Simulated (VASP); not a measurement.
HfO2: single point with PBE

HfO2:

```
Hf O
1.0
     3.37040    0.00000    0.00000
     0.00000    3.37040    0.00000
     0.00000    0.00000    4.89914
Hf O
2 4
Cartesian
  1.6852 1.6852 2.4496
  0.0000 0.0000 0.0000
  0.0000 1.6852 3.4157
  1.6852 0.0000 3.9330
  1.6852 0.0000 1.4834
  0.0000 1.6852 0.9661
```

```json
{
 "Program": "VASP 6.6.1",
 "Task": "single point",
 "Functional": "PBE",
 "Potentials or basis": "VASP PAW PBE potentials, release 64 (Hf_pv, O)",
 "Cutoff": "520 eV",
 "k mesh": "8 × 8 × 6",
 "Occupations": "gaussian, width 0.05 eV",
 "Spin": "no spin polarisation"
}
```

The pressure is 68.2 GPa. The largest force is 1.266 eV/Å and the band gap on the k mesh is 5.18 eV (least direct gap 5.35 eV).

Forces on the atoms (eV/Å):
```
Hf   0.000  0.000  0.000
Hf   0.000  0.000  0.000
O    0.000  0.000  1.266
O    0.000  0.000 -1.266
O    0.000  0.000 -1.266
O    0.000  0.000  1.266
```

Stress tensor (GPa, compression positive):
```
71.09  0.00  0.00
 0.00 71.09  0.00
 0.00  0.00 62.46
```

Levels at points of the mesh, in eV from the valence-band top:
| k point | band 20 | band 21 | band 22 | band 23 | band 24 | band 25 |
| --- | --- | --- | --- | --- | --- | --- |
| (0.00, 0.00, 0.00) | -0.24 | -0.24 | -0.17 | 5.18 | 5.29 | 6.86 |
| (0.50, 0.00, 0.00) | -1.67 | -0.16 | -0.16 | 5.71 | 5.71 | 7.09 |
| (0.50, 0.50, 0.00) | -1.04 | -0.60 | -0.60 | 6.52 | 6.52 | 7.06 |
| (0.00, 0.00, 0.50) | -0.45 | -0.14 | -0.14 | 6.03 | 6.03 | 6.60 |
| (0.50, 0.00, 0.50) | -1.54 | -1.11 | -1.11 | 5.88 | 5.88 | 6.33 |
| (0.50, 0.50, 0.50) | -1.68 | -0.11 | -0.11 | 6.86 | 6.86 | 7.19 |

Run time: 2.4 min on 1 thread of Oxide Virtual Turin-like Processor, with other jobs on the host, peak memory 0.19 GiB.

Caveat: the stress differs along the axes, from 62 to 71 GPa; spin-orbit coupling is left out, which moves the levels of the heavy elements; forces of over 1 eV/Å act on the atoms, so gaps and moduli don't describe the material at rest. A k mesh can miss the band edges.
